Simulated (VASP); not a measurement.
Here is a VASP 6.6.1 calculation.

File INCAR:

```
PREC = Accurate
ENCUT = 520
EDIFF = 1E-7
ISMEAR = 0
SIGMA = 0.05
LREAL = F
LASPH = T
NELM = 60
ALGO = Fast
ISIF = 4
LWAVE = F
LCHARG = F
LDIPOL = T
IDIPOL = 3
DIPOL = 0.5 0.5 0.500
GGA = PE
IVDW = 12
IBRION = 2
NSW = 100
EDIFFG = -0.003
```

The input KPOINTS:

```
Automatic mesh
0
Gamma
  12 12 1
```

The input POSCAR:

```
GaS
1.0
    3.5850000000      0.0000000000      0.0000000000
   -1.7925000000      3.1047010700      0.0000000000
    0.0000000000      0.0000000000     30.3999999760
Ga S
4 4
Direct
    0.3333333330      0.6666666670      0.3317434209
    0.3333333330      0.6666666670      0.4133223682
    0.6666666670      0.3333333330      0.5866776318
    0.6666666670      0.3333333330      0.6682565791
    0.6666666670      0.3333333330      0.2960526318
    0.6666666670      0.3333333330      0.4490131574
    0.3333333330      0.6666666670      0.5509868426
    0.3333333330      0.6666666670      0.7039473682
```

Potentials or basis: VASP PAW PBE potentials, release 64 (Ga_d, S).

The run is started by

```console
$ cat potpaw_PBE.64/Ga_d/POTCAR potpaw_PBE.64/S/POTCAR > POTCAR
$ mpirun -np 1 vasp_std > vasp.out
```

Problem. What does it give for the energy gained by relaxing?

Solution. 1.0 meV/atom.

Problem. Estimate the band gap on the k mesh.

Solution. 2.10 eV (least direct gap 2.23 eV).

Problem. What does it give for the dispersion energy per atom?

Solution. -0.241 eV.

Final structure:
```
Ga S
1.0
     3.58910    0.00000    0.00000
    -1.79455    3.10825    0.00000
     0.00000    0.00000   30.33059
Ga S
4 4
Direct
  0.33333 0.66667 0.33213
  0.33333 0.66667 0.41290
  0.66667 0.33333 0.58710
  0.66667 0.33333 0.66787
  0.66667 0.33333 0.29605
  0.66667 0.33333 0.44885
  0.33333 0.66667 0.55115
  0.33333 0.66667 0.70395
```

The PBE+D3(BJ) relaxation behind this (8 atoms in its input) took 55 min of wall time on one MPI rank of Intel Xeon Platinum 8488C (Sapphire Rapids). The host was shared with other jobs, which can slow a run.
